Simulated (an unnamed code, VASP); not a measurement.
## As: VASP beside the unnamed code

```xyz
4
Lattice="3.5713 0.0000 0.0000 -1.7857 3.0929 0.0000 0.0000 0.0000 20.2953" Properties=species:S:1:pos:R:3 pbc="T T T"
As    0.0000    2.0619    5.8976
As    1.7857    1.0310    4.5000
As    2.9761    1.0310   10.2153
As    1.1904    2.0619    8.8176
```

Alike in both runs: task single point; functional PBE; dispersion D3(BJ); k mesh 9 × 9 × 1; occupations gaussian, width 0.05 eV; no spin polarisation.

```csv
,VASP,unnamed code
version,VASP 6.6.1,unnamed code
potentials or method,"VASP PAW PBE potentials, release 64 (As_d)","scalar-relativistic, plane waves, PAW"
plane-wave cutoff (eV),400,420
valence electrons in the cell,60,60
```

|  | VASP | unnamed code | unnamed code less VASP |
| --- | --- | --- | --- |
| gap on the k mesh at the Fermi level (eV) | 0.49 | 0.50 | +0.009 |
| least direct gap on the mesh (eV) | 1.14 | 1.15 | +0.010 |
| rms of the force components (eV/Å) | 0.116 | 0.122 | +0.0063 |

Atom by atom the forces differ by 0.014 eV/Å (rms over components).

Cost of the runs:

|  | VASP | unnamed code |
| --- | --- | --- |
| wall time | not given | 16 s |
| run on | 1 core | 1 thread |
| processor | Intel Xeon Platinum 8259CL (Skylake/Cascade Lake) | Intel Xeon 6975P-C (Granite Rapids) |
| launch command | `mpirun -np 1 vasp_std > vasp.out` | `dft run input.yaml --threads 1 --pin off --max-ram 3072MiB --backend cpu --events-out ev --progress --plain --runs-dir out` |

Each time is that of a single run on a host shared with other jobs, which can slow it. A run may also have computed things that aren't shown. The unnamed code was a development build. These times show the scale of the cost.
